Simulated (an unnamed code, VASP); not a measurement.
Pd in VASP and in the unnamed code

The input INCAR:

```
PREC     = Accurate       # precision mode
ENCUT    = 630            # plane-wave cutoff, eV
EDIFF    = 1E-6           # SCF threshold, eV
ISMEAR   = -1             # smearing method
SIGMA    = 0.05           # smearing width, eV
LREAL    = False          # projectors in reciprocal space
LASPH    = True           # aspherical terms in the spheres
NELM     = 200            # most SCF steps
ALGO     = Normal         # electronic algorithm
ISIF     = 2              # what is computed and relaxed
LWAVE    = False          # write WAVECAR
LCHARG   = True           # write CHGCAR
ISPIN    = 2              # spin polarisation
MAGMOM   = 0.422 0.422    # initial moments
LORBIT   = 11             # projections on sites
LMAXMIX  = 4              # l up to which the mixer works
LELF     = True           # ELF
LVHAR    = True         
NBANDS   = 29             # bands
GGA_COMPAT= False
```

Contents of KPOINTS:

```
Automatic mesh
0
Gamma
  11 11 11
```

The input POSCAR:

```
Pd
1.0
    0.0000000000      2.7319053313      2.7319053313
    2.7319053313      0.0000000000      2.7319053313
    2.7319053313      2.7319053313      0.0000000000
Pd
2
Direct
    0.1250000000      0.1250000000      0.1250000000
    0.8750000000      0.8750000000      0.8750000000
```

Input for the unnamed code:

```yaml
crystal:
  lattice:
    - [0.0, 2.7319053313, 2.7319053313]
    - [2.7319053313, 0.0, 2.7319053313]
    - [2.7319053313, 2.7319053313, 0.0]
  atoms:
    - { symbol: Pd, position: [0.125, 0.125, 0.125], spin: 0.422 }
    - { symbol: Pd, position: [0.875, 0.875, 0.875], spin: 0.422 }
hamiltonian:
  xc: lda
  pseudopotentials:
    kind: paw
    paw:
      Pd: "pseudopotentials/Pd.paw"
basis:
  ecutwfc: 420
  fft_grid_basis: typed
kpoints:
  mp_grid: { grid: [11, 11, 11], shift: [0, 0, 0] }
magnetization:
  spin_polarized: true
scf:
  occupations: { method: fermi_dirac, width: 0.05 }
  lower_state_search: "off"
output:
  stress: true
```

Alike in both runs: task single point; functional LDA; k mesh 11 × 11 × 11; occupations fermi-dirac, width 0.05 eV; collinear spin.

```csv
,VASP,unnamed code
version,VASP 6.6.1,unnamed code
potentials or method,"VASP PAW LDA potentials, release 64 (Pd_sv_GW)","plane waves (420 eV) with PAW, scalar-relativistic"
plane-wave cutoff (eV),630,420
valence electrons in the cell,36,36
```

|  | VASP | unnamed code | unnamed code less VASP |
| --- | --- | --- | --- |
| pressure (GPa) | 10.1 | 9.9 | -0.17 |
| net moment per atom (μB) | 0.35 | 0.41 | +0.055 |
| size of the moment on the site where the two differ most (μB) | 0.34 | 0.38 | +0.046 |

The unnamed code warns that its potentials were made for another functional, while VASP's fit it. LDA's correlation is that of Perdew and Zunger in VASP and of Perdew and Wang (1992) in the unnamed code. Site moments also hang on the region over which each program counts them.
